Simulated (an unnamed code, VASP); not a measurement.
## One calculation of CoO, two programs

```
Co O
1.0
     1.46420    0.84536    2.37305
    -1.46420    0.84536    2.37305
     0.00000   -1.69072    2.37305
Co O
1 1
Direct
  0.00000 0.00000 0.00000
  0.50000 0.50000 0.50000
```

Alike in both runs: task single point; functional PBE; k mesh 12 × 12 × 12; occupations gaussian, width 0.02 eV; no spin polarisation; Hubbard terms Co d U = 3.32 eV.

```csv
,VASP,unnamed code
version,VASP 6.6.1,unnamed code
potentials or method,"VASP PAW PBE potentials, release 64 (Co_sv, O)","scalar-relativistic, plane waves, PAW"
plane-wave cutoff (eV),700,420
valence electrons in the cell,23,23
```

|  | VASP | unnamed code | unnamed code less VASP |
| --- | --- | --- | --- |
| gap on the k mesh at the Fermi level (eV) | none | none | - |
| pressure (GPa) | -4.5 | -3.3 | +1.20 |
| traceless stress, the component that is largest in VASP (GPa) | 0.83 | 0.82 | -0.012 |

The programs project onto different local orbitals, so the same U acts differently, and such runs can settle in different states. A gap of «none» marks a metal or a gap that the smearing closes. The unnamed code's warnings: filled band counts differ across k points.
